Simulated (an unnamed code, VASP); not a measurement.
# RbPd in VASP and in the unnamed code

```
CELL_PARAMETERS angstrom
4.39917 0.00000 0.00000
-2.19958 3.80979 0.00000
0.00000 0.00000 6.17275
ATOMIC_POSITIONS crystal
Rb 0.33333 0.66667 0.50000
Pd 0.00000 0.00000 0.00000
```

Alike in both runs: task relaxation of cell and atoms; functional PBE; k mesh 12 × 12 × 10; occupations gaussian, width 0.1 eV; no spin polarisation.

|  | VASP | unnamed code |
| --- | --- | --- |
| version | VASP 6.6.1 | unnamed code |
| potentials or method | VASP PAW PBE potentials, release 64 (Rb_sv, Pd), cutoff 500 eV | scalar-relativistic, plane waves, PAW |
| valence electrons in the cell | 19 | 27 |

The unnamed code gave:

| Item | Value |
| --- | --- |
| gap on the k mesh at the Fermi level, each at its own relaxed structure (eV) | none |
| relaxed volume (Å³/atom) | 27.47 |
| relaxed cell length with the largest relative difference (Å) | 5.315 |

Problem. Which values does VASP return?

Solution. gap on the k mesh at the Fermi level, each at its own relaxed structure (eV): none; relaxed volume (Å³/atom): 27.60; relaxed cell length with the largest relative difference (Å): 5.328.

A gap of «none» marks a metal or a gap that the smearing closes. VASP's potentials hold 19 valence electrons a cell and the unnamed code's 27, so a difference there can come from the potentials and not from the codes.

Noted on VASP's run: the volume moved by over 15 %.

Cost of the runs:

|  | VASP | unnamed code |
| --- | --- | --- |
| wall time | not given | 277 s |
| run on | 1 core | 1 thread |
| processor | Intel Xeon 6975P-C (Granite Rapids) | Arm Neoverse V1 |
| launch command | `mpirun -np 1 vasp_std > vasp.out` | `dft run input.yaml --threads 1 --pin off --max-ram 2048MiB --backend cpu --events-out ev --progress --plain --runs-dir out` |

Each run was timed once on a shared host, so it is rough. The unnamed code's time covers its whole relaxation, of 12 steps. The unnamed code was a development build.
